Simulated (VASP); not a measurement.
Input of a VASP 6.6.1 run:

Contents of INCAR:

```
  ALGO = Normal
  EDIFF = 1E-6
  ENCUT = 600
  GGA_COMPAT = F
  ISIF = 2
  ISMEAR = 0
  LASPH = T
  LCHARG = F
  LREAL = F
  LWAVE = F
  NBANDS = 66
  NELM = 120
  PREC = Accurate
  SIGMA = 0.1
```

The input KPOINTS:

```
k-points
0
Gamma
  4 4 4
```

File POSCAR:

```
AlGaN2
1.0
    4.7257500000     -2.7284130346      0.0000000000
   -3.1505000000      0.0000000000     -5.0835000000
    3.1505000000      5.4568260692      0.0000000000
Al Ga N
4 4 8
Direct
    0.3333333300      0.0000000000      0.0000000000
    0.8333333300      0.0000000000      0.2500000000
    0.9166666700      0.5000000000      0.1250000000
    0.4166666700      0.5000000000      0.3750000000
    0.3333333300      0.0000000000      0.5000000000
    0.8333333300      0.0000000000      0.7500000000
    0.9166666700      0.5000000000      0.6250000000
    0.4166666700      0.5000000000      0.8750000000
    0.6448333300      0.6230000000      0.1557500000
    0.1448333300      0.6230000000      0.4057500000
    0.6448333300      0.6230000000      0.6557500000
    0.1448333300      0.6230000000      0.9057500000
    0.7281666700      0.1230000000      0.0307500000
    0.2281666700      0.1230000000      0.2807500000
    0.7281666700      0.1230000000      0.5307500000
    0.2281666700      0.1230000000      0.7807500000
```

Potentials or basis: VASP PAW LDA potentials, release 64 (Al, Ga_d, N).

Launch:

```sh
$ cat potpaw_LDA.64/Al/POTCAR potpaw_LDA.64/Ga_d/POTCAR potpaw_LDA.64/N/POTCAR > POTCAR
$ mpirun -np 1 vasp_std > vasp.out
```

Task: Predict the band gap on the k mesh.

Result: 3.04 eV.

Task: Estimate the largest force.

Result: 1.101 eV/Å.

Stress tensor (GPa, compression positive):
```
-5.04 -0.02  0.00
-0.02 -5.13  0.04
 0.00  0.04 -2.60
```

Caveat: the cell stands under tension; forces of over 1 eV/Å act on the atoms, so gaps and moduli don't describe the material at rest.

Run time: the LDA single point behind this (16 atoms in its input) needed 13 min of wall time on one MPI rank of Intel Xeon Platinum 8259CL (Skylake/Cascade Lake). The host was shared with other jobs.
